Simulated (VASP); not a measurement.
Input of a VASP 6.6.1 run:

Contents of INCAR:

```
SYSTEM = TiMoSe4
PREC     = Accurate       ! precision mode
ENCUT    = 500            ! plane-wave cutoff, eV
EDIFF    = 1E-6           ! SCF threshold, eV
ISMEAR   = 0              ! smearing method
SIGMA    = 0.1            ! smearing width, eV
LREAL    = .False.        ! projectors in reciprocal space
LASPH    = .True.         ! aspherical terms in the spheres
NELM     = 200            ! most SCF steps
ALGO     = Normal         ! electronic algorithm
ISIF     = 2              ! what is computed and relaxed
LWAVE    = .False.        ! write WAVECAR
LCHARG   = .False.        ! write CHGCAR
ISPIN    = 2              ! spin polarisation
MAGMOM   = 1.35 -2.48 0 0 0 0 ! initial moments
LORBIT   = 11             ! projections on sites
LMAXMIX  = 4              ! l up to which the mixer works
GGA      = PE             ! functional
NBANDS   = 38             ! bands
GGA_COMPAT= .False.
```

KPOINTS

```
regular mesh
0
Gamma
  8 8 8
  0 0 0
```

The input POSCAR:

```
TiMoSe4
1.0
    0.0000000000      3.9299246738      3.9299246738
    3.9299246738      0.0000000000      3.9299246738
    3.9299246738      3.9299246738      0.0000000000
Ti Mo Se
1 1 4
Direct
    0.0000000000      0.0000000000      0.0000000000
    0.7500000000      0.7500000000      0.7500000000
    0.3752024814      0.3752024814      0.3752024814
    0.3752024814      0.8743925559      0.3752024814
    0.8743925559      0.3752024814      0.3752024814
    0.3752024814      0.3752024814      0.8743925559
```

Potentials or basis: VASP PAW PBE potentials, release 64 (Ti_sv, Mo_sv, Se).

The run is started by

```sh
$ cat potpaw_PBE.64/Ti_sv/POTCAR potpaw_PBE.64/Mo_sv/POTCAR potpaw_PBE.64/Se/POTCAR > POTCAR
$ mpirun -np 1 vasp_std > vasp.out
```

Q: Estimate the site moments.

A: Ti +1.22; Mo -2.49; Se +0.01 μB.

Q: What does it give for the net moment?

A: -1.31 μB per cell.

Q: What does it give for the pressure?

A: 0.1 GPa.

The PBE single point behind this (6 atoms in its input) took 10 min (wall time) on one MPI rank of virtual AMD Turin. The host was shared, so the time is rough.
